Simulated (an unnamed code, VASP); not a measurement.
One calculation of ZnF2, two programs

INCAR

```
SYSTEM = ZnF2
PREC = Accurate ; ENCUT = 600
EDIFF = 1E-6 ; ISMEAR = -1
SIGMA = 0.05 ; LREAL = .FALSE.
LASPH = .TRUE. ; NELM = 120
ALGO = Normal ; ISIF = 2
LWAVE = .FALSE. ; LCHARG = .FALSE.
GGA = PS ; NBANDS = 35
GGA_COMPAT = .FALSE.
```

Contents of KPOINTS:

```
regular mesh
0
G
  6 6 9
  0 0 0
```

Contents of POSCAR:

```
ZnF2
1.0
    4.6087567243      0.0000000000      0.0000000000
    0.0000000000      4.6087567243      0.0000000000
    0.0000000000      0.0000000000      3.0698269475
Zn F
2 4
Direct
    0.5000000000      0.5000000000      0.5000000000
    0.0000000000      0.0000000000      0.0000000000
    0.8024000000      0.1976000000      0.5000000000
    0.6976000000      0.6976000000      0.0000000000
    0.1976000000      0.8024000000      0.5000000000
    0.3024000000      0.3024000000      0.0000000000
```

input.yaml

```yaml
crystal:
  lattice:
    - [4.6087567243, 0.0, 0.0]
    - [0.0, 4.6087567243, 0.0]
    - [0.0, 0.0, 3.0698269475]
  atoms:
    - { symbol: Zn, position: [0.5, 0.5, 0.5] }
    - { symbol: Zn, position: [0.0, 0.0, 0.0] }
    - { symbol: F, position: [0.8024, 0.1976, 0.5] }
    - { symbol: F, position: [0.6976, 0.6976, 0.0] }
    - { symbol: F, position: [0.1976, 0.8024, 0.5] }
    - { symbol: F, position: [0.3024, 0.3024, 0.0] }
kpoints:
  mp_grid: { grid: [6, 6, 9] }
scf:
  occupations: { method: fermi_dirac, width: 0.05 }
hamiltonian:
  xc: pbesol
  pseudopotentials: { kind: all_electron, lapw: { basis_error: 0.001 } }
output:
  forces: true
  stress: true
  eigenvalues: true
```

Change from the starting cell: volume scaled by 0.94.

Alike in both runs: task single point; functional PBEsol; k mesh 6 × 6 × 9; occupations fermi-dirac, width 0.05 eV; no spin polarisation.

|  | VASP | unnamed code |
| --- | --- | --- |
| version | VASP 6.6.1 | unnamed code |
| potentials or method | VASP PAW PBE potentials, release 64 (Zn, F), cutoff 600 eV | all-electron LAPW, scalar-relativistic |

|  | VASP | unnamed code | unnamed code less VASP |
| --- | --- | --- | --- |
| gap on the k mesh at the Fermi level (eV) | 3.43 | 3.54 | +0.117 |
| least direct gap on the mesh (eV) | 3.43 | 3.54 | +0.117 |
| pressure (GPa) | 9.5 | 8.5 | -1.00 |
| traceless stress, the component that is largest in VASP (GPa) | 0.97 | 0.72 | -0.253 |
| rms of the force components (eV/Å) | 0.014 | 0.008 | -0.0059 |

VASP's potentials were made for PBE, not for PBEsol. Atom by atom the forces differ by 0.006 eV/Å (rms over components). The unnamed code ran all-electron here, and VASP with PAW potentials.

Cost of the runs:

|  | VASP | unnamed code |
| --- | --- | --- |
| wall time | not given | 24 s |
| run on | 1 core | 4 threads |
| processor | Intel Xeon 6975P-C (Granite Rapids) | Intel Xeon Platinum 8375C (Ice Lake) |
| launch command | `mpirun -np 1 vasp_std > vasp.out` | `dft run input.yaml --threads 4 --pin off --max-ram 12288MiB --backend cpu --events-out ev --progress --plain --runs-dir out` |

Each run was timed once on a host shared with other jobs, which can slow it. A time includes anything else that the run computed. The unnamed code was a development build.
